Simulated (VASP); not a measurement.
# MnO2 (P4_2/mnm) in VASP: further runs

The runs below take MnO2 through single point, with PBE+U.

Program: VASP 6.6.1. These are calculated values, not measurements. Logs are shortened: lines on timing, memory, paths and dates and some standing lists are left out, and cuts for length are marked.

**1. The cell of the first run**

The structure is tetragonal, space group P4_2/mnm (No. 136). The conventional cell has a = 4.400 Å, b = 4.400 Å, c = 2.870 Å, α = 90.00°, β = 90.00°, γ = 90.00°. Mn (site symmetry mmm) has 6 O at 1.89 Å within 2.5 Å. Within 2.5 Å of O (site symmetry m2m) lie 3 Mn at 1.89 Å and 1 O at 2.45 Å.

**2. Single point, PBE+U, collinear spin, ferromagnetic start**

The input, INCAR:

```
SYSTEM = MnO2
  PREC = Accurate
  ENCUT = 700
  EDIFF = 1E-6
  ISMEAR = 0
  SIGMA = 0.05
  LREAL = .False.
  LASPH = .True.
  NELM = 200
  ALGO = Normal
  ISIF = 2
  LWAVE = .False.
  LCHARG = .False.
  ISPIN = 2
  MAGMOM = 0.45 0.45 0 0 0 0
  LORBIT = 11
  LMAXMIX = 4
  LDAU = .True.
  LDAUTYPE = 2
  LDAUL = 2 -1
  LDAUU = 5.9 0
  LDAUJ = 0 0
  LDAUPRINT = 1
  GGA = PE
  NBANDS = 40
  GGA_COMPAT = .False.
```

The input, KPOINTS:

```
Automatic mesh
0
Gamma
  5 5 8
  0 0 0
```

The input, POSCAR:

```
MnO2
1.0
    4.4000000000      0.0000000000      0.0000000000
    0.0000000000      4.4000000000      0.0000000000
    0.0000000000      0.0000000000      2.8700000000
Mn O
2 4
Direct
    0.0000000000      0.0000000000      0.0000000000
    0.5000000000      0.5000000000      0.5000000000
    0.3030000000      0.3030000000      0.0000000000
    0.1970000000      0.8030000000      0.5000000000
    0.6970000000      0.6970000000      0.0000000000
    0.8030000000      0.1970000000      0.5000000000
```

Potentials or basis: VASP PAW PBE potentials, release 64 (Mn_sv, O).

Launch:

```bash
cat potpaw_PBE.64/Mn_sv/POTCAR potpaw_PBE.64/O/POTCAR > POTCAR
mpirun -np 1 vasp_std > vasp.out
```

OUTCAR:

```text
SYSTEM = MnO2
   PREC = Accurate
   ENCUT = 700
   EDIFF = 1E-6
   ISMEAR = 0
   LREAL = .False.
   LASPH = .True.
   NELM = 200
   ISIF = 2
   ISPIN = 2
   LORBIT = 11
   GGA = PE

 ion  position               nearest neighbor table
   1  0.000  0.000  0.000-   3 1.89   5 1.89   4 1.89   6 1.89   4 1.89   6 1.89
   2  0.500  0.500  0.500-   4 1.89   6 1.89   5 1.89   3 1.89   3 1.89   5 1.89
   3  0.303  0.303  0.000-   1 1.89   2 1.89   2 1.89
   4  0.197  0.803  0.500-   2 1.89   1 1.89   1 1.89
   5  0.697  0.697  0.000-   1 1.89   2 1.89   2 1.89
   6  0.803  0.197  0.500-   2 1.89   1 1.89   1 1.89

  LATTYP: Found a simple tetragonal cell.
 ALAT       =     4.4000000000
 C/A-ratio  =     0.6522727273

  Lattice vectors:

 A1 = (   4.4000000000,   0.0000000000,   0.0000000000)
 A2 = (   0.0000000000,   4.4000000000,   0.0000000000)
 A3 = (   0.0000000000,   0.0000000000,   2.8700000000)

Analysis of symmetry for initial positions (statically):
=====================================================================
 Subroutine PRICEL returns:
 Original cell was already a primitive cell.

 Routine SETGRP: Setting up the symmetry group for a
 simple tetragonal supercell.

 Subroutine GETGRP returns: Found 16 space group operations
 (whereof  8 operations were pure point group operations)
 out of a pool of 16 trial point group operations.

The static configuration has the point symmetry D_2h.
 The point group associated with its full space group is D_4h.

Analysis of symmetry for dynamics (positions and initial velocities):
=====================================================================
 Subroutine PRICEL returns:
 Original cell was already a primitive cell.

 Routine SETGRP: Setting up the symmetry group for a
 simple tetragonal supercell.

 Subroutine GETGRP returns: Found 16 space group operations
 (whereof  8 operations were pure point group operations)
 out of a pool of 16 trial point group operations.

The dynamic configuration has the point symmetry D_2h.
 The point group associated with its full space group is D_4h.

Analysis of structural, dynamic, and magnetic symmetry:
=====================================================================
 Subroutine PRICEL returns:
 Original cell was already a primitive cell.

 Routine SETGRP: Setting up the symmetry group for a
 simple tetragonal supercell.

 Subroutine GETGRP returns: Found 16 space group operations
 (whereof  8 operations were pure point group operations)
 out of a pool of 16 trial point group operations.

The overall configuration has the point symmetry D_2h.
 The point group associated with its full space group is D_4h.

 Subroutine INISYM returns: Found 16 space group operations
 (whereof  8 operations are pure point group operations),
 and found     1 'primitive' translations

----------------------------------------------------------------------------------------

                                     Primitive cell

  volume of cell :      55.5632

  direct lattice vectors                    reciprocal lattice vectors
     4.400000000  0.000000000  0.000000000     0.227272727  0.000000000  0.000000000
     0.000000000  4.400000000  0.000000000     0.000000000  0.227272727  0.000000000
     0.000000000  0.000000000  2.870000000     0.000000000  0.000000000  0.348432056

  length of vectors
     4.400000000  4.400000000  2.870000000     0.227272727  0.227272727  0.348432056

  position of ions in fractional coordinates (direct lattice)
     0.000000000  0.000000000  0.000000000
     0.500000000  0.500000000  0.500000000
     0.303000000  0.303000000  0.000000000
     0.197000000  0.803000000  0.500000000
     0.697000000  0.697000000  0.000000000
     0.803000000  0.197000000  0.500000000

  ion indices of the primitive-cell ions
   primitive index   ion index
                 1           1
                 2           2
                 3           3
                 4           4
                 5           5
                 6           6

----------------------------------------------------------------------------------------

 KPOINTS: Automatic mesh

Automatic generation of k-mesh.
 Grid dimensions read from file:
[... 99 lines left out ...]
   LRPA    =     F    only Hartree local field effects (RPA)
 spin polarized calculation
 Gauss-broadening in eV      SIGMA  =   0.05
  energy-cutoff  :      700.00
  volume of cell :       55.56
 maximum number of plane-waves:      2361
 NGX is ok and might be reduce to    40

atom =   1  type =  1  l = 2

 onsite density matrix

spin component  1

  0.5794  0.0000  0.2129  0.0000 -0.0000
  0.0000  0.6902  0.0000  0.2537  0.0000
  0.2129  0.0000  0.8078  0.0000  0.0000
  0.0000  0.2537  0.0000  0.6902  0.0000
 -0.0000  0.0000  0.0000  0.0000  0.9509

spin component  2

  0.1706  0.0000 -0.0797  0.0000  0.0000
  0.0000  0.1583  0.0000 -0.0850  0.0000
 -0.0797  0.0000  0.0953  0.0000  0.0000
  0.0000 -0.0850  0.0000  0.1583  0.0000
  0.0000  0.0000  0.0000  0.0000  0.0809

 occupancies and eigenvectors

  o =  0.0447  v =  0.0000  0.0000  0.0000  0.0000  0.0000 -0.5353 -0.0000 -0.8447  0.0000  0.0000      0.0000  0.0000  0.0000  0.0000  0.0000  0.0000  0.0000  0.0000  0.0000  0.0000
  o =  0.0733  v =  0.0000  0.0000  0.0000  0.0000  0.0000  0.0000  0.7071  0.0000  0.7071  0.0000      0.0000  0.0000  0.0000  0.0000  0.0000  0.0000  0.0000  0.0000  0.0000  0.0000
  o =  0.0809  v =  0.0000  0.0000  0.0000  0.0000  0.0000 -0.0000  0.0000 -0.0000  0.0000 -1.0000      0.0000  0.0000  0.0000  0.0000  0.0000  0.0000  0.0000  0.0000  0.0000  0.0000
  o =  0.2211  v =  0.0000  0.0000  0.0000  0.0000  0.0000 -0.8447 -0.0000  0.5353  0.0000  0.0000      0.0000  0.0000  0.0000  0.0000  0.0000  0.0000  0.0000  0.0000  0.0000  0.0000
  o =  0.2432  v =  0.0000  0.0000  0.0000  0.0000  0.0000  0.0000  0.7071  0.0000 -0.7071  0.0000      0.0000  0.0000  0.0000  0.0000  0.0000  0.0000  0.0000  0.0000  0.0000  0.0000
  o =  0.4365  v =  0.0000  0.7071  0.0000 -0.7071 -0.0000  0.0000  0.0000  0.0000  0.0000  0.0000      0.0000  0.0000  0.0000  0.0000  0.0000  0.0000  0.0000  0.0000  0.0000  0.0000
  o =  0.4520  v =  0.8581  0.0000 -0.5135  0.0000  0.0000  0.0000  0.0000  0.0000  0.0000  0.0000      0.0000  0.0000  0.0000  0.0000  0.0000  0.0000  0.0000  0.0000  0.0000  0.0000
  o =  0.9353  v = -0.5135  0.0000 -0.8581  0.0000  0.0000  0.0000  0.0000  0.0000  0.0000  0.0000      0.0000  0.0000  0.0000  0.0000  0.0000  0.0000  0.0000  0.0000  0.0000  0.0000
  o =  0.9439  v =  0.0000 -0.7071  0.0000 -0.7071  0.0000  0.0000  0.0000  0.0000  0.0000  0.0000      0.0000  0.0000  0.0000  0.0000  0.0000  0.0000  0.0000  0.0000  0.0000  0.0000
  o =  0.9509  v =  0.0000  0.0000  0.0000  0.0000  1.0000  0.0000  0.0000  0.0000  0.0000  0.0000      0.0000  0.0000  0.0000  0.0000  0.0000  0.0000  0.0000  0.0000  0.0000  0.0000

atom =   2  type =  1  l = 2

 onsite density matrix

spin component  1

  0.5794  0.0000 -0.2129  0.0000 -0.0000
  0.0000  0.6902  0.0000 -0.2537  0.0000
 -0.2129  0.0000  0.8078  0.0000 -0.0000
  0.0000 -0.2537  0.0000  0.6902  0.0000
 -0.0000  0.0000 -0.0000  0.0000  0.9509

spin component  2

  0.1706  0.0000  0.0797  0.0000  0.0000
  0.0000  0.1583  0.0000  0.0850  0.0000
  0.0797  0.0000  0.0953  0.0000  0.0000
  0.0000  0.0850  0.0000  0.1583  0.0000
  0.0000  0.0000  0.0000  0.0000  0.0809

 occupancies and eigenvectors

  o =  0.0447  v =  0.0000  0.0000  0.0000  0.0000  0.0000 -0.5353  0.0000  0.8447  0.0000 -0.0000      0.0000  0.0000  0.0000  0.0000  0.0000  0.0000  0.0000  0.0000  0.0000  0.0000
  o =  0.0733  v =  0.0000  0.0000  0.0000  0.0000  0.0000  0.0000  0.7071  0.0000 -0.7071  0.0000      0.0000  0.0000  0.0000  0.0000  0.0000  0.0000  0.0000  0.0000  0.0000  0.0000
  o =  0.0809  v =  0.0000  0.0000  0.0000  0.0000  0.0000 -0.0000 -0.0000  0.0000  0.0000  1.0000      0.0000  0.0000  0.0000  0.0000  0.0000  0.0000  0.0000  0.0000  0.0000  0.0000
  o =  0.2211  v =  0.0000  0.0000  0.0000  0.0000  0.0000 -0.8447  0.0000 -0.5353  0.0000 -0.0000      0.0000  0.0000  0.0000  0.0000  0.0000  0.0000  0.0000  0.0000  0.0000  0.0000
  o =  0.2432  v =  0.0000  0.0000  0.0000  0.0000  0.0000  0.0000 -0.7071  0.0000 -0.7071 -0.0000      0.0000  0.0000  0.0000  0.0000  0.0000  0.0000  0.0000  0.0000  0.0000  0.0000
  o =  0.4365  v =  0.0000 -0.7071 -0.0000 -0.7071  0.0000  0.0000  0.0000  0.0000  0.0000  0.0000      0.0000  0.0000  0.0000  0.0000  0.0000  0.0000  0.0000  0.0000  0.0000  0.0000
  o =  0.4520  v = -0.8581  0.0000 -0.5135  0.0000 -0.0000  0.0000  0.0000  0.0000  0.0000  0.0000      0.0000  0.0000  0.0000  0.0000  0.0000  0.0000  0.0000  0.0000  0.0000  0.0000
  o =  0.9353  v = -0.5135  0.0000  0.8581  0.0000  0.0000  0.0000  0.0000  0.0000  0.0000  0.0000      0.0000  0.0000  0.0000  0.0000  0.0000  0.0000  0.0000  0.0000  0.0000  0.0000
  o =  0.9439  v =  0.0000  0.7071  0.0000 -0.7071 -0.0000  0.0000  0.0000  0.0000  0.0000  0.0000      0.0000  0.0000  0.0000  0.0000  0.0000  0.0000  0.0000  0.0000  0.0000  0.0000
  o =  0.9509  v =  0.0000 -0.0000  0.0000  0.0000 -1.0000  0.0000  0.0000  0.0000  0.0000  0.0000      0.0000  0.0000  0.0000  0.0000  0.0000  0.0000  0.0000  0.0000  0.0000  0.0000

 number of electron      54.0000028 magnetization       6.0184901

 Free energy of the ion-electron system (eV)
  ---------------------------------------------------
  ext. energy  EPLUGINS =         0.00000000
  ---------------------------------------------------
  free energy    TOTEN  =       -40.26654754 eV

  energy without entropy =      -40.26617153  energy(sigma->0) =      -40.26635953

 E-fermi :   6.5340     XC(G=0): -12.0592

 val. band max:        6.5311746147   @ k =   0.0000   0.0000   0.0000
 cond. band min:       6.6312221387   @ k =   0.2000   0.2000   0.5000
 fundamental gap:      0.1000475240
 Fermi energy:         6.5340306667

 spin component 1

 k-point     1 :       0.0000    0.0000    0.0000
  band No.  band energies     occupation
      1     -76.0779      1.00000
      2     -76.0752      1.00000
      3     -44.7495      1.00000
      4     -44.7423      1.00000
      5     -44.7203      1.00000
      6     -44.7203      1.00000
[... 2009 lines left out ...]
     38      20.9145      0.00000
     39      22.2833      0.00000

 [... further k-points ...]

 [bands above 39 left out]

------------------------ aborting loop because EDIFF is reached ----------------------------------------

  FORCE on cell =-STRESS in cart. coord.  units (eV):
  Direction    XX          YY          ZZ          XY          YZ          ZX
  --------------------------------------------------------------------------------------
  -------------------------------------------------------------------------------------
  Total        3.4611557      3.4611557      4.7457546      0.0000000      0.0000000      0.0000000
  in kB       99.8032004     99.8032004    136.8448987      0.0000000      0.0000000      0.0000000
  external PRESSURE =     112.1504332 kB  Pullay stress =       0.0000000 kB

 VOLUME and BASIS-vectors are now :
 -----------------------------------------------------------------------------
  energy-cutoff  :      700.00
  volume of cell :       55.56
      direct lattice vectors                 reciprocal lattice vectors
     4.400000000  0.000000000  0.000000000     0.227272727  0.000000000  0.000000000
     0.000000000  4.400000000  0.000000000     0.000000000  0.227272727  0.000000000
     0.000000000  0.000000000  2.870000000     0.000000000  0.000000000  0.348432056

 POSITION                                       TOTAL-FORCE (eV/Angst)
 -----------------------------------------------------------------------------------
      0.00000      0.00000      0.00000         0.000000      0.000000     -0.000000
      2.20000      2.20000      1.43500         0.000000      0.000000     -0.000000
      1.33320      1.33320      0.00000         0.183870      0.183870      0.000000
      0.86680      3.53320      1.43500        -0.183870      0.183870      0.000000
      3.06680      3.06680      0.00000        -0.183870     -0.183870     -0.000000
      3.53320      0.86680      1.43500         0.183870     -0.183870     -0.000000
 -----------------------------------------------------------------------------------
    total drift:                                0.000000      0.000000     -0.000000

  FREE ENERGIE OF THE ION-ELECTRON SYSTEM (eV)
  ---------------------------------------------------
  free  energy   TOTEN  =       -40.2665475373 eV

  energy  without entropy=      -40.2661715286  energy(sigma->0) =      -40.26635953

 total charge

# of ion       s       p       d       tot
------------------------------------------
    1        2.210   6.119   4.357  12.686
    2        2.210   6.119   4.357  12.686
    3        1.563   3.507   0.000   5.070
    4        1.563   3.507   0.000   5.070
    5        1.563   3.507   0.000   5.070
    6        1.563   3.507   0.000   5.070
--------------------------------------------------
tot         10.671  26.269   8.713  45.653

 magnetization (x)

# of ion       s       p       d       tot
------------------------------------------
    1        0.017   0.016   3.046   3.079
    2        0.017   0.016   3.046   3.079
    3       -0.003  -0.069   0.000  -0.072
    4       -0.003  -0.069   0.000  -0.072
    5       -0.003  -0.069   0.000  -0.072
    6       -0.003  -0.069   0.000  -0.072
--------------------------------------------------
tot          0.021  -0.245   6.093   5.869
```

Wall time 4.2 min (1 thread of Intel Xeon Platinum 8259CL at 2.50GHz (Skylake/Cascade Lake), shared host); peak memory 0.32 GiB.

What came out:

* Free energy: -40.2665 eV
* Pressure: 11.2 GPa
* Largest force: 0.260 eV/Å
* Band gap on the k mesh: zero (filled and empty bands overlap)
* Net moment: 6.02 μB per cell
* Site moments: Mn +3.08; O -0.07 μB
* Valence electrons inside the program's atomic spheres: Mn 12.69; O 5.07

Forces in eV/Å, atoms in the order of the input:
```
Mn   0.000  0.000  0.000
Mn   0.000  0.000  0.000
O    0.184  0.184  0.000
O   -0.184  0.184  0.000
O   -0.184 -0.184  0.000
O    0.184 -0.184  0.000
```

Eigenvalues of the final occupation matrices:
| site | spin | trace | eigenvalues |
| --- | --- | --- | --- |
| site 1 d | 1 | 3.72 | 0.44 0.45 0.94 0.94 0.95 |
| site 1 d | 2 | 0.66 | 0.04 0.07 0.08 0.22 0.24 |
| site 2 d | 1 | 3.72 | 0.44 0.45 0.94 0.94 0.95 |
| site 2 d | 2 | 0.66 | 0.04 0.07 0.08 0.22 0.24 |

Caveat: the cell stands under pressure; the run started ferromagnetic, and an antiferromagnetic order may lie lower in energy. The state reached can hang on the start; a lower one may exist.

[end of part 1 of 2]

The gap in the log of VASP goes by the Fermi energy; the results here count the filled bands.